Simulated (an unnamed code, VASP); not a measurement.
## Two plane-wave programs on Mg

```
Mg
1.0
     0.00000    3.43345    3.43345
     3.43345    0.00000    3.43345
     3.43345    3.43345    0.00000
Mg
2
Direct
  0.12500 0.12500 0.12500
  0.87500 0.87500 0.87500
```

Alike in both runs: task single point; functional LDA; k mesh 9 × 9 × 9; occupations fermi-dirac, width 0.1 eV; no spin polarisation.

```csv
,VASP,unnamed code
version,VASP 6.6.1,unnamed code
potentials or method,"VASP PAW LDA potentials, release 64 (Mg), cutoff 520 eV","plane waves (420 eV) with PAW, scalar-relativistic"
valence electrons in the cell,4,20
```

VASP gave:

- pressure (GPa): -0.9

Q: Which values does the unnamed code return?

A: Pressure (GPa): -0.8.

LDA's correlation is that of Perdew and Zunger in VASP and of Perdew and Wang (1992) in the unnamed code. VASP's potentials hold 4 valence electrons a cell and the unnamed code's 20, so a difference there can come from the potentials and not from the codes.

Run times:

- unnamed code: 0.61 s of wall time on 2 threads of an Intel Xeon Platinum 8559C (Emerald Rapids), started by `dft run input.yaml --threads 2 --pin off --max-ram 5120MiB --backend cpu --events-out ev --progress --plain --runs-dir out`.

Each run was timed once on a shared host, so it is rough. A run may also have computed things that aren't shown. The unnamed code was a development build.
